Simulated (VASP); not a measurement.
Write the native input for VASP 6.6.1 that does the following.

| Quantity | Value |
| --- | --- |
| Task | single point |
| Functional | r2SCAN |
| Potentials or basis | VASP PAW PBE potentials, release 64 (Nb_sv, P) |
| Cutoff | 520 eV |
| k mesh | 10 × 10 × 10 |
| Occupations | fermi-dirac, width 0.02 eV |
| Spin | no spin polarisation |
| Dipole correction | no |
| Further INCAR settings | ALGO = Normal; EDIFF = 1e-06; NBANDS = 26 |

NbP:

```
Nb P
1.0
    -1.66918    1.66918    5.73202
     1.66918   -1.66918    5.73202
     1.66918    1.66918   -5.73202
Nb P
2 2
Direct
  0.74982 0.74982 0.00000
  0.49982 0.99982 0.50000
  0.33281 0.33281 0.00000
  0.08281 0.58281 0.50000
```

The input as run:

POSCAR

```
NbP
1.0
   -1.6691837428      1.6691837428      5.7320230935
    1.6691837428     -1.6691837428      5.7320230935
    1.6691837428      1.6691837428     -5.7320230935
Nb P
2 2
Direct
    0.7498223615      0.7498223615      0.0000000000
    0.4998223615      0.9998223615      0.5000000000
    0.3328062135      0.3328062135      0.0000000000
    0.0828062135      0.5828062135      0.5000000000
```

INCAR.step1

```
  PREC = Accurate
  ENCUT = 520
  ISMEAR = -1
  SIGMA = 0.02
  LREAL = F
  LASPH = T
  NELM = 100
  NBANDS = 26
  GGA = PE
  ALGO = Normal
  EDIFF = 1E-4
  LWAVE = T
  LCHARG = F
```

INCAR.step2

```
  PREC = Accurate
  ENCUT = 520
  EDIFF = 1E-6
  ISMEAR = -1
  SIGMA = 0.02
  LREAL = F
  LASPH = T
  NELM = 100
  ALGO = Normal
  ISIF = 2
  LWAVE = F
  LCHARG = F
  METAGGA = R2SCAN
  LMIXTAU = T
  NBANDS = 26
  ISTART = 1
```

KPOINTS

```
Automatic mesh
0
Gamma
  10 10 10
```

Potentials or basis: VASP PAW PBE potentials, release 64 (Nb_sv, P).

The run is started by

```console
$ cat potpaw_PBE.64/Nb_sv/POTCAR potpaw_PBE.64/P/POTCAR > POTCAR
$ cp INCAR.step1 INCAR
$ mpirun -np 1 vasp_std > vasp.out
$ cp INCAR.step2 INCAR
$ mpirun -np 1 vasp_std > vasp.out
```

It gave:

```yaml
Pressure: -0.4 GPa
Band_gap_on_the_k_mesh: zero (bands 18 and 19 overlap by 0.13 eV)
```

Caveat: the PAW data sets were made with another functional, which shifts forces and pressure a little.

Run time: 33 min on 1 thread of Oxide Virtual Turin-like Processor, with other jobs on the host, peak memory 0.41 GiB.
